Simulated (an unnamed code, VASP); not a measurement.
# Two plane-wave programs on ReP

The input POSCAR:

```
ReP
1.0
    0.0000000000      2.4458509780      2.4458509780
    2.4458509780      0.0000000000      2.4458509780
    2.4458509780      2.4458509780      0.0000000000
Re P
1 1
Direct
    0.5000000000      0.5000000000      0.5000000000
    0.0000000000      0.0000000000      0.0000000000
```

INCAR.step1

```
  ALGO = Normal
  EDIFF = 1E-4
  ENCUT = 520
  GGA = PE
  ISMEAR = 1
  LASPH = True
  LCHARG = False
  LREAL = False
  LWAVE = True
  NBANDS = 13
  NELM = 100
  PREC = Accurate
  SIGMA = 0.005
```

File INCAR.step2:

```
  ALGO = Normal
  EDIFF = 1E-6
  ENCUT = 520
  ISIF = 2
  ISMEAR = 1
  ISTART = 1
  LASPH = True
  LCHARG = False
  LMIXTAU = True
  LREAL = False
  LWAVE = False
  METAGGA = R2SCAN
  NBANDS = 13
  NELM = 100
  PREC = Accurate
  SIGMA = 0.005
```

The input KPOINTS:

```
k-points
0
Gamma
  12 12 12
```

Input for the unnamed code:

```yaml
crystal:
  lattice:
    - [0.0, 2.445850978, 2.445850978]
    - [2.445850978, 0.0, 2.445850978]
    - [2.445850978, 2.445850978, 0.0]
  atoms:
    - { symbol: Re, position: [0.5, 0.5, 0.5] }
    - { symbol: P, position: [0.0, 0.0, 0.0] }
basis:
  ecutwfc: "40.4 Ry"
  ecutrho_ratio: 4
kpoints:
  mp_grid: { grid: [12, 12, 12] }
hamiltonian:
  xc: r2scan
scf:
  occupations: { method: methfessel_paxton, width: 0.005 }
  initial_density: { chi_scale: 0.3 }
output:
  forces: true
  stress: true
```

Alike in both runs: task single point; functional r2SCAN; k mesh 12 × 12 × 12; occupations methfessel-paxton of order 1, width 0.005 eV; no spin polarisation.

|  | VASP | unnamed code |
| --- | --- | --- |
| version | VASP 6.6.1 | unnamed code |
| potentials or method | VASP PAW PBE potentials, release 64 (Re, P) | scalar-relativistic, plane waves, PAW |
| plane-wave cutoff (eV) | 520 | 550 |
| valence electrons in the cell | 12 | 20 |

|  | VASP | unnamed code | unnamed code less VASP |
| --- | --- | --- | --- |
| pressure (GPa) | 1.2 | 0.0 | -1.16 |

VASP's potentials were made for PBE, not for r2SCAN. VASP's potentials hold 12 valence electrons a cell and the unnamed code's 20, so a difference there can come from the potentials and not from the codes.

Neither program's run includes spin-orbit coupling.

Cost of the runs:

- unnamed code: 3 s of wall time on 2 threads of an Arm Neoverse V1, started by `dft run input.yaml --threads 2 --pin off --max-ram 2662MiB --backend cpu --events-out ev --progress --plain --runs-dir out`.

Each time is that of a single run on a shared host, so it is rough. A time includes anything else that the run computed. The unnamed code was a development build. These times show the scale of the cost.
